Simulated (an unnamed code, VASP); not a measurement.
One calculation of Li3TaH8, two programs

```
Li Ta H
1.0
     6.20868    0.00000    0.00000
    -3.10434    5.37687    0.00000
     0.00000    0.00000    2.73353
Li Ta H
3 1 8
Cartesian
  1.5522 2.6884 0.0000
  3.1043 0.0000 0.0000
  -1.5522 2.6884 0.0000
  0.0000 0.0000 0.0000
  1.8316 4.6421 1.3668
  3.1043 1.7923 1.3668
  -1.8316 4.6421 1.3668
  0.0000 1.4696 1.3668
  3.1043 3.9072 1.3668
  4.9359 0.7348 1.3668
  0.0000 3.5846 1.3668
  1.2727 0.7348 1.3668
```

Alike in both runs: functional PBE; k mesh 9 × 9 × 14; occupations gaussian, width 0.1 eV; no spin polarisation.

The unnamed code relaxed the structure, and its values are those at the end. VASP's run is a single point on that final structure, the one shown.

|  | VASP | unnamed code |
| --- | --- | --- |
| version | VASP 6.6.1 | unnamed code |
| potentials or method | VASP PAW PBE potentials, release 64 (Li_sv, Ta_pv, H) | scalar-relativistic, plane waves, PAW |
| plane-wave cutoff (eV) | 520 | 420 |
| valence electrons in the cell | 28 | 30 |

VASP gave:

| Quantity | Value |
| --- | --- |
| gap on the k mesh at the Fermi level (eV) | 0.02 |
| least direct gap on the mesh (eV) | 0.09 |
| rms of the force components (eV/Å) | 0.005 |

What did the unnamed code give for the same quantities?

gap on the k mesh at the Fermi level (eV): 0.02; least direct gap on the mesh (eV): 0.09; rms of the force components (eV/Å): 0.000.

VASP's potentials hold 28 valence electrons a cell and the unnamed code's 30, so a difference there can come from the potentials and not from the codes.

Spin-orbit coupling is off throughout. Noted on VASP's run: the cutoff is under 1.25 times that of the potentials, so the pressure is a little rough.

How long it took:

|  | unnamed code | VASP |
| --- | --- | --- |
| wall time | 21 s | not given |
| run on | 1 thread | 1 core |
| processor | AMD EPYC 9R45 (Zen 5) | Intel Xeon Platinum 8488C (Sapphire Rapids) |
| launch command | `dft run input.yaml --threads 1 --pin off --max-ram 2048MiB --backend cpu --events-out ev --progress --plain --runs-dir out` | `mpirun -np 1 vasp_std > vasp.out` |

Each run was timed once on a shared host, so it is rough. The unnamed code's time covers its whole relaxation, of 4 steps. The unnamed code was a development build.
